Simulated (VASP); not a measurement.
The system is SnTe.

```
Sn Te
1.0
     0.00000    3.15000    3.15000
     3.15000    0.00000    3.15000
     3.15000    3.15000    0.00000
Sn Te
1 1
Direct
  0.00000 0.00000 0.00000
  0.50000 0.50000 0.50000
```

* Program: VASP 6.6.1
* Task: relaxation of cell and atoms
* Functional: PBE
* Potentials or basis: VASP PAW PBE potentials, release 64 (Sn_d, Te)
* Cutoff: 500 eV
* k mesh: 10 × 10 × 10
* Occupations: gaussian, width 0.01 eV
* Spin: no spin polarisation

At the start: pressure 2.3 GPa; volume 31.26 Å³/atom.

Problem. How do energy, volume and symmetry change on relaxing?

Solution. Over 5 steps the energy falls by 11.3 meV/atom and the volume is 32.92 Å³/atom (+5.3 %); space group Fm-3m (No. 225, to 0.1 Å) before and after.

The path:
| step | energy change (eV) | largest force (eV/Å) | pressure (GPa) | volume (Å³) |
| --- | --- | --- | --- | --- |
| 1 | 0.0000 | 0.0000 | 2.31 | 62.51 |
| 2 | -0.0213 | 0.0000 | -0.49 | 66.68 |
| 3 | -0.0227 | 0.0000 | 0.01 | 65.81 |
| 4 | -0.0227 | 0.0000 | -0.02 | 65.88 |
| 5 | -0.0227 | 0.0000 | 0.00 | 65.84 |

Final structure:
```
Sn Te
1.0
     0.00000    3.20494    3.20494
     3.20494    0.00000    3.20494
     3.20494    3.20494    0.00000
Sn Te
1 1
Direct
  0.00000 0.00000 0.00000
  0.50000 0.50000 0.50000
```

Timing: the PBE cell relaxation behind this (2 atoms in its input) took 2.6 min on one MPI rank of Intel Xeon 8481C. The command was `mpirun -np 1 vasp_std > vasp.out`. The host was shared with other jobs, which can slow a run.
